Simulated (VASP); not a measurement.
# Al3Si2F (P4mm) in VASP: further runs

Runs on Al3Si2F. Level: PBE. Tasks: relaxation of cell and atoms, single point.

Everything below comes from runs of VASP 6.6.1. Logs are shortened: lines on timing, memory, paths and dates and some standing lists are left out, and cuts for length are marked.

### 1 The cell of the first run

It takes space group P4mm (No. 99, tetragonal). Conventional cell: a = 4.643 Å, b = 4.643 Å, c = 5.034 Å, α = 90.00°, β = 90.00°, γ = 90.00°. Al (site symmetry 2mm) has 1 Si at 2.09 Å and 2 F at 2.33 Å and 2 Al at 2.52 Å within 2.8 Å. Al (site symmetry 4mm) has 4 Al at 2.52 Å and 4 Si at 3.04 Å and 4 F at 3.39 Å within 3.4 Å. Si (site symmetry 2mm) has 1 Al at 2.09 Å within 2.8 Å. F (site symmetry 4mm) has 8 Al at 2.33 to 3.39 Å and 4 Si at 3.22 Å within 3.4 Å.

The cell was generated, and may not be a known phase.

### 2 Relaxation of cell and atoms, PBE

Input file INCAR:

```
  ALGO = Normal
  EDIFF = 1E-7
  EDIFFG = -0.08
  ENCUT = 600
  GGA = PE
  GGA_COMPAT = False
  IBRION = 2
  ISIF = 3
  ISMEAR = 0
  LASPH = True
  LCHARG = False
  LREAL = False
  LWAVE = False
  NELM = 120
  NELMIN = 4
  NSW = 36
  PREC = Accurate
  SIGMA = 0.15
```

Input file KPOINTS:

```
k-points
0
Gamma
  3 3 3
```

Input file POSCAR:

```
Al3Si2F
1.0
    4.6428216800      0.0000000000      0.0000000000
    0.0000000000      4.6428216800      0.0000000000
    0.0000000000      0.0000000000      5.0339556600
Al Si F
3 2 1
Direct
    0.5000000000      0.0000000000      0.9281303200
    0.0000000000      0.5000000000      0.9281303200
    0.5000000000      0.5000000000      0.1220044600
    0.5000000000      0.0000000000      0.5121000100
    0.0000000000      0.5000000000      0.5121000100
    0.0000000000      0.0000000000      0.9546412600
```

Potentials or basis: VASP PAW PBE potentials, release 64 (Al, Si, F).

Command:

```sh
$ cat potpaw_PBE.64/Al/POTCAR potpaw_PBE.64/Si/POTCAR potpaw_PBE.64/F/POTCAR > POTCAR
$ mpirun -np 1 vasp_std > vasp.out
```

OUTCAR:

```text
EDIFF = 1E-7
   EDIFFG = -0.08
   ENCUT = 600
   GGA = PE
   IBRION = 2
   ISIF = 3
   ISMEAR = 0
   LASPH = True
   LREAL = False
   NELM = 120
   NELMIN = 4
   NSW = 36
   PREC = Accurate

 ion  position               nearest neighbor table
   1  0.500  0.000  0.928-   4 2.09   6 2.33   6 2.33   3 2.52   3 2.52   4 2.94   2 3.28   2 3.28
                             2 3.28   2 3.28
   2  0.000  0.500  0.928-   5 2.09   6 2.33   6 2.33   3 2.52   3 2.52   5 2.94   1 3.28   1 3.28
                             1 3.28   1 3.28
   3  0.500  0.500  0.122-   1 2.52   2 2.52   1 2.52   2 2.52   4 3.04   4 3.04   5 3.04   5 3.04

   4  0.500  0.000  0.512-   1 2.09   1 2.94   3 3.04   3 3.04
   5  0.000  0.500  0.512-   2 2.09   2 2.94   3 3.04   3 3.04
   6  0.000  0.000  0.955-   1 2.33   2 2.33   2 2.33   1 2.33

  LATTYP: Found a simple tetragonal cell.
 ALAT       =     4.6428216800
 C/A-ratio  =     1.0842448853

  Lattice vectors:

 A1 = (   4.6428216800,   0.0000000000,   0.0000000000)
 A2 = (   0.0000000000,   4.6428216800,   0.0000000000)
 A3 = (   0.0000000000,   0.0000000000,   5.0339556600)

Analysis of symmetry for initial positions (statically):
=====================================================================
 Subroutine PRICEL returns:
 Original cell was already a primitive cell.

 Routine SETGRP: Setting up the symmetry group for a
 simple tetragonal supercell.

 Subroutine GETGRP returns: Found  8 space group operations
 (whereof  8 operations were pure point group operations)
 out of a pool of 16 trial point group operations.

The static configuration has the point symmetry C_4v.

Analysis of symmetry for dynamics (positions and initial velocities):
=====================================================================
 Subroutine PRICEL returns:
 Original cell was already a primitive cell.

 Routine SETGRP: Setting up the symmetry group for a
 simple tetragonal supercell.

 Subroutine GETGRP returns: Found  8 space group operations
 (whereof  8 operations were pure point group operations)
 out of a pool of 16 trial point group operations.

The dynamic configuration has the point symmetry C_4v.

 Subroutine INISYM returns: Found  8 space group operations
 (whereof  8 operations are pure point group operations),
 and found     1 'primitive' translations

----------------------------------------------------------------------------------------

                                     Primitive cell

  volume of cell :     108.5109

  direct lattice vectors                    reciprocal lattice vectors
     4.642821680  0.000000000  0.000000000     0.215386261  0.000000000  0.000000000
     0.000000000  4.642821680  0.000000000     0.000000000  0.215386261  0.000000000
     0.000000000  0.000000000  5.033955660     0.000000000  0.000000000  0.198650935

  length of vectors
     4.642821680  4.642821680  5.033955660     0.215386261  0.215386261  0.198650935

  position of ions in fractional coordinates (direct lattice)
     0.500000000  0.000000000  0.928130320
     0.000000000  0.500000000  0.928130320
     0.500000000  0.500000000  0.122004460
     0.500000000  0.000000000  0.512100010
     0.000000000  0.500000000  0.512100010
     0.000000000  0.000000000  0.954641260

  ion indices of the primitive-cell ions
   primitive index   ion index
                 1           1
                 2           2
                 3           3
                 4           4
                 5           5
                 6           6

----------------------------------------------------------------------------------------

 KPOINTS: k-points

Automatic generation of k-mesh.
 Grid dimensions read from file:
 generate k-points for:    3    3    3

 Generating k-lattice:

  Cartesian coordinates                     Fractional coordinates (reciprocal lattice)
     0.071795420  0.000000000  0.000000000     0.333333333  0.000000000  0.000000000
     0.000000000  0.071795420  0.000000000     0.000000000  0.333333333  0.000000000
[... 45 lines left out ...]
   IMIX   =      4    mixing-type and parameters
     AMIX     =   0.40;   BMIX     =  1.00
     AMIX_MAG =   1.60;   BMIX_MAG =  1.00
  volume/ion in A,a.u.               =      18.09       122.04
  Fermi-wavevector in a.u.,A,eV,Ry     =   0.990043  1.870910 13.336232  0.980185
  Thomas-Fermi vector in A             =   2.121685
   LORBIT       =      0    0 simple, 1 ext, 2 COOP (PROOUT), +10 PAW based schemes
   GGA     = PE    functional components
   LHFCALC =     F    Hartree Fock is set to
   AEXX    =    0.0000 exact exchange contribution
   IVDW    =     0    specifies the selected vdW correction
   LEPSILON=     F    determine dielectric tensor
   LRPA    =     F    only Hartree local field effects (RPA)
 conjugate gradient relaxation of ions
 non-spin polarized calculation
 Gauss-broadening in eV      SIGMA  =   0.15
  energy-cutoff  :      600.00
  volume of cell :      108.51
 maximum number of plane-waves:      3624
 NGX is ok and might be reduce to    40

--------------------------------------- Ionic step        1  -------------------------------------------

 number of electron      24.0000006 magnetization

 Free energy of the ion-electron system (eV)
  ---------------------------------------------------
  ext. energy  EPLUGINS =         0.00000000
  ---------------------------------------------------
  free energy    TOTEN  =       -22.52994728 eV

  energy without entropy =      -22.50200159  energy(sigma->0) =      -22.51597444

------------------------ aborting loop because EDIFF is reached ----------------------------------------

  FORCE on cell =-STRESS in cart. coord.  units (eV):
  Direction    XX          YY          ZZ          XY          YZ          ZX
  --------------------------------------------------------------------------------------
  -------------------------------------------------------------------------------------
  Total       -2.8696712     -2.8696712     18.1364335      0.0000000      0.0000000      0.0000000
  in kB      -42.3710602    -42.3710602    267.7867449      0.0000000      0.0000000      0.0000000
  external PRESSURE =      61.0148748 kB  Pullay stress =       0.0000000 kB
[... 101 lines left out ...]
  FREE ENERGIE OF THE ION-ELECTRON SYSTEM (eV)
  ---------------------------------------------------
  free  energy   TOTEN  =       -24.4127480387 eV

  energy  without entropy=      -24.3773014509  energy(sigma->0) =      -24.39502474

[... ionic steps 4 to 13 ...]

--------------------------------------- Ionic step       14  -------------------------------------------

 number of electron      23.9999999 magnetization

------------------------ aborting loop because EDIFF is reached ----------------------------------------

  FORCE on cell =-STRESS in cart. coord.  units (eV):
  Direction    XX          YY          ZZ          XY          YZ          ZX
  --------------------------------------------------------------------------------------
  -------------------------------------------------------------------------------------
  Total        0.1287534      0.1287534      0.2040049      0.0000000      0.0000000      0.0000000
  in kB        2.0139725      2.0139725      3.1910634      0.0000000      0.0000000      0.0000000
  external PRESSURE =       2.4063361 kB  Pullay stress =       0.0000000 kB
[... 65 lines left out ...]
  energy  without entropy=      -25.4782425705  energy(sigma->0) =      -25.49703648

--------------------------------------- Ionic step       16  -------------------------------------------

 number of electron      23.9999997 magnetization

 Free energy of the ion-electron system (eV)
  ---------------------------------------------------
  ext. energy  EPLUGINS =         0.00000000
  ---------------------------------------------------
  free energy    TOTEN  =       -25.51618130 eV

  energy without entropy =      -25.47755016  energy(sigma->0) =      -25.49686573

 E-fermi :   6.6107     XC(G=0):  -9.7716

 val. band max:        6.5529473071   @ k =   0.3333   0.0000   0.3333
 cond. band min:       6.7185269549   @ k =   0.3333   0.0000   0.3333
 fundamental gap:      0.1655796478
 Fermi energy:         6.6107354478

 k-point     1 :       0.0000    0.0000    0.0000
  band No.  band energies     occupation
      1     -19.5664      2.00000
      2      -4.3614      2.00000
      3      -2.0676      2.00000
      4      -2.0676      2.00000
      5      -1.1156      2.00000
      6       0.5281      2.00000
[... 8 lines left out ...]
     15       7.8618      0.00000
     16       9.1462      0.00000
[... 126 lines left out ...]
  FREE ENERGIE OF THE ION-ELECTRON SYSTEM (eV)
  ---------------------------------------------------
  free  energy   TOTEN  =       -25.5161813040 eV

  energy  without entropy=      -25.4775501633  energy(sigma->0) =      -25.49686573

 reached required accuracy - stopping structural energy minimisation
```

Run time: 4.3 min. Hardware: 1 thread of Intel Xeon 8481C, shared host; peak memory 0.24 GiB.

Results:

```yaml
Free_energy: -25.5162 eV
Relaxed_volume: 17.18 Å³/atom
Relaxed_cell: a = 4.284 Å, b = 4.284 Å, c = 5.617 Å, α = 90.00°, β = 90.00°, γ = 90.00°
Space_group_after_relaxing_to_0.1_Å: P4mm (No. 99)
Energy_gained_by_relaxing: 497.7 meV/atom
Ionic_steps: 16
Pressure_after_relaxing: -0.2 GPa
Largest_force_after_relaxing: 0.076 eV/Å
Band_gap_on_the_k_mesh: zero (bands 12 and 13 overlap by 1.93 eV)
```

Forces in eV/Å, atoms in the order of the input:
```
Al   0.000  0.000  0.032
Al   0.000  0.000  0.032
Al   0.000  0.000  0.007
Si   0.000  0.000  0.003
Si   0.000  0.000  0.003
F    0.000  0.000 -0.076
```

Stress tensor (GPa, compression positive):
```
-0.32  0.00  0.00
 0.00 -0.32  0.00
 0.00  0.00  0.12
```

The path:
```tsv
step	energy change (eV)	largest force (eV/Å)	pressure (GPa)	volume (Å³)
1	0.0000	6.0736	6.10	108.51
2	-1.5837	2.4054	-3.95	118.66
3	-1.8828	2.4133	-4.04	114.20
4	-1.8837	2.4135	-3.99	114.09
5	-2.3165	2.0762	-1.80	107.90
6	-2.5633	1.1388	3.61	99.04
7	-2.7593	0.4977	1.73	100.71
8	-2.7618	0.5562	1.61	100.94
9	-2.9040	0.3014	-0.60	104.04
10	-2.9396	0.1606	-2.23	106.32
11	-2.9716	0.2580	-0.12	102.93
12	-2.9748	0.2230	-0.65	103.71
13	-2.9840	0.0895	0.46	102.14
14	-2.9845	0.0972	0.24	102.43
15	-2.9859	0.0851	0.00	102.79
16	-2.9862	0.0756	-0.18	103.08
```

Final structure:
```cif
data_structure
_symmetry_space_group_name_H-M 'P 1'
_symmetry_Int_Tables_number 1
_cell_length_a 4.2841
_cell_length_b 4.2841
_cell_length_c 5.6166
_cell_angle_alpha 90.000
_cell_angle_beta 90.000
_cell_angle_gamma 90.000
_cell_volume 103.08
loop_
_atom_site_label
_atom_site_type_symbol
_atom_site_fract_x
_atom_site_fract_y
_atom_site_fract_z
_atom_site_occupancy
Al1 Al 0.50000 0.00000 0.92336 1
Al2 Al 0.00000 0.50000 0.92336 1
Al3 Al 0.50000 0.50000 0.21767 1
Si1 Si 0.50000 0.00000 0.46837 1
Si2 Si 0.00000 0.50000 0.46837 1
F1 F 0.00000 0.00000 0.95598 1
```

Levels at points of the mesh, in eV from the Fermi level:
| k point | band 10 | band 11 | band 12 | band 13 | band 14 | band 15 |
| --- | --- | --- | --- | --- | --- | --- |
| (0.00, 0.00, 0.00) | -3.05 | -0.89 | 0.74 | 0.88 | 1.25 | 1.25 |

Caveat: the k points lie up to 0.49 Å⁻¹ apart in the final cell, too coarse for converged energies and pressures of a metal; the relaxation stopped at a loose force limit of 0.08 eV/Å, so its end isn't a converged minimum.

### 3 Relaxation of cell and atoms, PBE

This run uses another cell than the first one, of 15.36 Å³/atom.

Input file INCAR:

```
SYSTEM = Al3Si2F
PREC = Accurate
ENCUT = 600
EDIFF = 1E-7
ISMEAR = 0
SIGMA = 0.15
LREAL = .False.
LASPH = .True.
NELM = 120
ALGO = Normal
ISIF = 3
LWAVE = .False.
LCHARG = .False.
GGA = PE
IBRION = 2
NSW = 36
EDIFFG = -0.08
GGA_COMPAT = .False.
NELMIN = 4
```

Input file KPOINTS:

```
Automatic mesh
0
Gamma
  4 4 2
  0 0 0
```

Input file POSCAR:

```
Al3Si2F
1.0
    3.1722057000      0.0000000000      0.0000000000
    0.0000000000      3.1722057000      0.0000000000
    0.0000000000      0.0000000000      9.1559918800
Al Si F
3 2 1
Direct
    0.0000000000      0.0000000000      0.6746923900
    0.0000000000      0.0000000000      0.3274696500
    0.5000000000      0.5000000000      0.8249817500
    0.0000000000      0.0000000000      0.9999432600
    0.5000000000      0.5000000000      0.5015775000
    0.5000000000      0.5000000000      0.1713354600
```

Potentials or basis: VASP PAW PBE potentials, release 64 (Al, Si, F).

Command:

```sh
$ cat potpaw_PBE.64/Al/POTCAR potpaw_PBE.64/Si/POTCAR potpaw_PBE.64/F/POTCAR > POTCAR
$ mpirun -np 1 vasp_std > vasp.out
```

Run time: 3.5 min. Hardware: 1 thread of Intel Xeon 8481C, shared host; peak memory 0.25 GiB.

It converged, with:

| Item | Value |
| --- | --- |
| Free energy | -25.4041 eV |
| Relaxed volume | 15.87 Å³/atom |
| Relaxed cell | a = 3.243 Å, b = 3.243 Å, c = 9.055 Å, α = 90.00°, β = 90.00°, γ = 90.00° |
| Space group after relaxing (to 0.1 Å) | P4mm (No. 99) |
| Energy gained by relaxing | 140.7 meV/atom |
| Ionic steps | 12 |
| Pressure after relaxing | 0.2 GPa |
| Largest force after relaxing | 0.076 eV/Å |
| Band gap on the k mesh | zero (bands 12 and 13 overlap by 3.77 eV) |

Forces in eV/Å, atoms in the order of the input:
```
Al   0.000  0.000 -0.003
Al   0.000  0.000 -0.074
Al   0.000  0.000  0.076
Si   0.000  0.000 -0.041
Si   0.000  0.000  0.057
F    0.000  0.000 -0.016
```

Stress tensor (GPa, compression positive):
```
 0.36  0.00  0.00
 0.00  0.36  0.00
 0.00  0.00 -0.20
```

Step by step:
```tsv
step	energy change (eV)	largest force (eV/Å)	pressure (GPa)	volume (Å³)
1	0.0000	1.5723	0.29	92.14
2	-0.2412	1.0490	-0.49	92.50
3	-0.4638	1.1548	-0.41	93.15
4	-0.4699	1.1900	-0.24	93.26
5	-0.6121	0.8682	0.04	93.02
6	-0.7321	0.9343	1.58	92.55
7	-0.7979	0.4182	-1.63	96.55
8	-0.8029	0.3229	-1.08	95.70
9	-0.8275	0.3437	0.51	94.03
10	-0.8276	0.3538	0.62	93.92
11	-0.8424	0.1368	0.29	94.77
12	-0.8445	0.0758	0.17	95.25
```

Final structure:
```yaml
crystal:
  lattice:
    - [3.24327, 0.00000, 0.00000]
    - [0.00000, 3.24327, 0.00000]
    - [0.00000, 0.00000, 9.05490]
  atoms:
    - { symbol: Al, position: [0.00000, 0.00000, 0.66079] }
    - { symbol: Al, position: [0.00000, 0.00000, 0.27319] }
    - { symbol: Al, position: [0.50000, 0.50000, 0.84381] }
    - { symbol: Si, position: [0.00000, 0.00000, 0.97849] }
    - { symbol: Si, position: [0.50000, 0.50000, 0.52418] }
    - { symbol: F, position: [0.50000, 0.50000, 0.21956] }
```

Levels at points of the mesh, in eV from the Fermi level:
```csv
k point,band 9,band 10,band 11,band 12,band 13,band 14,band 15,band 16
"(0.00, 0.00, 0.00)",-2.55,0.34,0.34,1.41,1.41,2.52,2.90,3.13
"(0.50, 0.00, 0.00)",-3.51,-3.46,-1.11,0.47,0.96,1.79,2.79,2.81
"(0.50, 0.50, 0.00)",-3.79,-3.79,-3.14,-2.66,-2.36,-0.34,0.21,0.21
"(0.00, 0.00, 0.50)",-0.09,0.33,0.33,0.36,1.44,1.44,2.57,3.09
"(0.50, 0.00, 0.50)",-3.81,-2.77,-1.49,-0.42,2.01,2.78,2.82,3.53
"(0.50, 0.50, 0.50)",-3.65,-3.65,-3.65,-2.64,-1.43,-0.35,0.02,0.02
```

Caveat: the k points lie up to 0.48 Å⁻¹ apart in the final cell, too coarse for converged energies and pressures of a metal; the highest band is partly filled, so the run has too few bands; the relaxation stopped at a loose force limit of 0.08 eV/Å, so its end isn't a converged minimum.

### 4 Single point, PBE

This run uses another cell than the first one, of 16.09 Å³/atom.

Input file INCAR:

```
PREC     = Accurate       # precision mode
ENCUT    = 600            # plane-wave cutoff, eV
EDIFF    = 1E-6           # SCF threshold, eV
ISMEAR   = 0              # smearing method
SIGMA    = 0.15           # smearing width, eV
LREAL    = False          # projectors in reciprocal space
LASPH    = True           # aspherical terms in the spheres
NELM     = 120            # most SCF steps
ALGO     = Normal         # electronic algorithm
ISIF     = 2              # what is computed and relaxed
LWAVE    = False          # write WAVECAR
LCHARG   = False          # write CHGCAR
GGA      = PE             # functional
NBANDS   = 21             # bands
GGA_COMPAT= False
```

Input file KPOINTS:

```
Automatic mesh
0
Gamma
  4 4 2
```

Input file POSCAR:

```
Al3Si2F
1.0
    3.2584278708      0.0000000000      0.0000000000
    0.0000000000      3.2584278708      0.0000000000
    0.0000000000      0.0000000000      9.0913446975
Al Si F
3 2 1
Direct
    0.0000000000      0.0000000000      0.6613114869
    0.0000000000      0.0000000000      0.2680126305
    0.5000000000      0.5000000000      0.8456123197
    0.0000000000      0.0000000000      0.9756801399
    0.5000000000      0.5000000000      0.5285886841
    0.5000000000      0.5000000000      0.2207947488
```

Command:

```sh
$ cat potpaw_PBE.64/Al/POTCAR potpaw_PBE.64/Si/POTCAR potpaw_PBE.64/F/POTCAR > POTCAR
$ mpirun -np 1 vasp_std > vasp.out
```

Wall time 26 s (1 thread of Intel Xeon 8481C, shared host); peak memory 0.24 GiB.

Results (log left out):

| Quantity | Value |
| --- | --- |
| Free energy | -25.4123 eV |
| Pressure | 0.0 GPa |
| Largest force | 0.067 eV/Å |
| Band gap on the k mesh | zero (bands 12 and 13 overlap by 3.75 eV) |

Forces in eV/Å, atoms in the order of the input:
```
Al   0.000  0.000 -0.027
Al   0.000  0.000  0.022
Al   0.000  0.000 -0.067
Si   0.000  0.000  0.040
Si   0.000  0.000  0.067
F    0.000  0.000 -0.035
```

Stress tensor (GPa, compression positive):
```
 0.12  0.00  0.00
 0.00  0.12  0.00
 0.00  0.00 -0.11
```

Levels at points of the mesh, in eV from the Fermi level:
| k point | band 9 | band 10 | band 11 | band 12 | band 13 | band 14 | band 15 | band 16 |
| --- | --- | --- | --- | --- | --- | --- | --- | --- |
| (0.00, 0.00, 0.00) | -2.52 | 0.20 | 0.20 | 1.30 | 1.30 | 2.44 | 2.74 | 3.04 |
| (0.50, 0.00, 0.00) | -3.46 | -3.43 | -1.03 | 0.42 | 1.04 | 1.69 | 2.61 | 2.67 |
| (0.50, 0.50, 0.00) | -3.82 | -3.82 | -3.24 | -2.60 | -2.45 | -0.34 | 0.30 | 0.30 |
| (0.00, 0.00, 0.50) | -0.09 | 0.19 | 0.19 | 0.30 | 1.32 | 1.32 | 2.48 | 2.93 |
| (0.50, 0.00, 0.50) | -3.77 | -2.74 | -1.46 | -0.38 | 1.98 | 2.62 | 2.67 | 3.44 |
| (0.50, 0.50, 0.50) | -3.70 | -3.70 | -3.67 | -2.71 | -1.46 | -0.37 | 0.04 | 0.15 |

Caveat: the k points lie up to 0.48 Å⁻¹ apart, too coarse for converged energies and pressures of a metal.

### 5 Summary

| task | cell | k mesh | gap on the mesh (eV) | pressure (GPa) | relaxed volume (Å³/atom) | largest force (eV/Å) |
| --- | --- | --- | --- | --- | --- | --- |
| relaxation of cell and atoms | relaxed from a = 4.643, b = 4.643, c = 5.034 Å, 6 atoms, atomic positions A | 3 × 3 × 3 | none | -0.2 | 17.18 | 0.08 |
| relaxation of cell and atoms | relaxed from a = 3.172, b = 3.172, c = 9.156 Å, 6 atoms, atomic positions B | 4 × 4 × 2 | none | 0.2 | 15.87 | 0.08 |
| single point | a = 3.258, b = 3.258, c = 9.091 Å, 6 atoms, atomic positions C | 4 × 4 × 2 | none | 0.0 | - | 0.07 |

Alike in all rows: level PBE; potentials or basis VASP PAW PBE potentials, release 64 (Al, Si, F); no spin polarisation; cutoff (eV) 600; smearing gaussian 0.15 eV.

Caveats: all runs use coarse meshes; the relaxation stopped at a loose force limit of 0.08 eV/Å, so its end isn't a converged minimum (at least some runs); the highest band is partly filled, so the run has too few bands (at least some runs).

Total energies depend on the potentials used, so only differences within one code and one set of settings carry meaning.

The gap in the log of VASP goes by the Fermi energy; the results here count the filled bands.